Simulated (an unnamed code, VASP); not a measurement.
## TaBi2O5: VASP beside the unnamed code

```
CELL_PARAMETERS angstrom
2.00638 -6.15273 0.00000
2.00638 6.15273 0.00000
0.00000 0.00000 10.81720
ATOMIC_POSITIONS crystal
Ta 0.15509 0.84491 0.25000
Ta 0.84491 0.15509 0.75000
Bi 0.86660 0.13340 0.09253
Bi 0.86660 0.13340 0.40747
Bi 0.13340 0.86660 0.90747
Bi 0.13340 0.86660 0.59253
O 0.05593 0.94407 0.11097
O 0.05593 0.94407 0.38903
O 0.27801 0.72199 0.38696
O 0.27801 0.72199 0.11304
O 0.94407 0.05593 0.88903
O 0.94407 0.05593 0.61097
O 0.72199 0.27801 0.88696
O 0.72199 0.27801 0.61304
O 0.32150 0.67850 0.75000
O 0.67850 0.32150 0.25000
```

Alike in both runs: functional PBE; k mesh 3 × 3 × 1; occupations gaussian, width 0.15 eV; no spin polarisation.

The unnamed code relaxed the structure, and its values are those at the end. VASP's run is a single point on that final structure, the one shown.

```csv
,VASP,unnamed code
version,VASP 6.6.1,unnamed code
potentials or method,"VASP PAW PBE potentials, release 64 (Ta_sv_GW, Bi_d, O)","scalar-relativistic, plane waves, PAW"
plane-wave cutoff (eV),700,420
valence electrons in the cell,146,146
```

```tsv
	VASP	unnamed code	unnamed code less VASP
gap on the k mesh at the Fermi level (eV)	0.65	0.65	+0.001
least direct gap on the mesh (eV)	0.88	0.88	+0.001
pressure (GPa)	0.0	0.0	+0.05
rms of the force components (eV/Å)	0.030	0.022	-0.0081
```

The k mesh is coarse, so the values compare programs but aren't converged. Neither program's run includes spin-orbit coupling.

How long it took:

- unnamed code: 147 s of wall time on 1 thread of an Intel Xeon Platinum 8259CL (Skylake/Cascade Lake), started by `dft run input.yaml --threads 1 --pin off --max-ram 2560MiB --backend cpu --events-out ev --progress --plain --runs-dir out`.

Each run was timed once on a host shared with other jobs, which can slow it. The unnamed code's time covers its whole relaxation, of 16 steps. The unnamed code was a development build.
